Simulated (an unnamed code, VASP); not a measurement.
ScGaTeSe2 in VASP and in the unnamed code

Contents of INCAR:

```
SYSTEM = ScGaTeSe2
PREC     = Accurate       ! precision mode
ENCUT    = 520            ! plane-wave cutoff, eV
EDIFF    = 1E-6           ! SCF threshold, eV
ISMEAR   = 0              ! smearing method
SIGMA    = 0.1            ! smearing width, eV
LREAL    = .False.        ! projectors in reciprocal space
LASPH    = .True.         ! aspherical terms in the spheres
NELM     = 100            ! most SCF steps
ALGO     = Normal         ! electronic algorithm
ISIF     = 2              ! what is computed and relaxed
LWAVE    = .False.        ! write WAVECAR
LCHARG   = .False.        ! write CHGCAR
GGA      = PE             ! functional
NBANDS   = 29             ! bands
```

Contents of KPOINTS:

```
regular mesh
0
Gamma
  6 6 4
  0 0 0
```

The input POSCAR:

```
ScGaTeSe2
1.0
    5.3375856900      0.0000000000      0.0000000000
   -2.6687928500      4.6224848100      0.0000000000
    0.0000000000      0.0000000000      5.9583764000
Sc Ga Te Se
1 1 1 2
Direct
    0.3333333300      0.6666666700      0.0000000000
    0.0000000000      0.0000000000      0.0000000000
    0.3333333300      0.6666666700      0.5000000000
    0.6666666700      0.3333333300      0.3140239400
    0.6666666700      0.3333333300      0.6859760600
```

Input for the unnamed code:

```yaml
crystal:
  lattice:
    - [5.33758569, 0.0, 0.0]
    - [-2.66879285, 4.62248481, 0.0]
    - [0.0, 0.0, 5.9583764]
  atoms:
    - { symbol: Sc, position: [0.33333333, 0.66666667, 0.0] }
    - { symbol: Ga, position: [0.0, 0.0, 0.0] }
    - { symbol: Te, position: [0.33333333, 0.66666667, 0.5] }
    - { symbol: Se, position: [0.66666667, 0.33333333, 0.31402394] }
    - { symbol: Se, position: [0.66666667, 0.33333333, 0.68597606] }
basis:
  ecutwfc: 420
kpoints:
  mp_grid: { grid: [6, 6, 4] }
hamiltonian:
  xc: pbe
scf:
  occupations: { method: gaussian, width: 0.1 }
  lower_state_search: "off"
output:
  forces: true
  stress: true
  eigenvalues: true
```

Alike in both runs: task single point; functional PBE; k mesh 6 × 6 × 4; occupations gaussian, width 0.1 eV; no spin polarisation.

```csv
,VASP,unnamed code
version,VASP 6.6.1,unnamed code
potentials or method,"VASP PAW PBE potentials, release 64 (Sc_sv, Ga_d, Te, Se)","scalar-relativistic, plane waves, PAW"
plane-wave cutoff (eV),520,420
valence electrons in the cell,42,72
```

```tsv
	VASP	unnamed code	unnamed code less VASP
gap on the k mesh at the Fermi level (eV)	none	none	-
pressure (GPa)	-1.3	-1.4	-0.06
traceless stress, the component that is largest in VASP (GPa)	0.41	0.29	-0.117
rms of the force components (eV/Å)	1.257	1.237	-0.0204
```

Atom by atom the forces differ by 0.020 eV/Å (rms over components). A gap of «none» marks a metal or a gap that the smearing closes. The functional is the same, so the differences come from potentials, cutoffs and numerics. VASP's potentials hold 42 valence electrons a cell and the unnamed code's 72, so a difference there can come from the potentials and not from the codes.

Neither program's run includes spin-orbit coupling.

Run times:

|  | VASP | unnamed code |
| --- | --- | --- |
| wall time | not given | 12 s |
| run on | 1 core | 1 thread |
| processor | Intel Xeon 6975P-C (Granite Rapids) | Intel Xeon at 2.7 GHz |
| launch command | `mpirun -np 1 vasp_std > vasp.out` | `dft run input.yaml --threads 1 --pin off --max-ram 2560MiB --backend cpu --events-out ev --progress --plain --runs-dir out` |

Each run was timed once on a host shared with other jobs, which can slow it. A time includes anything else that the run computed. The unnamed code was a development build. These times show the scale of the cost.
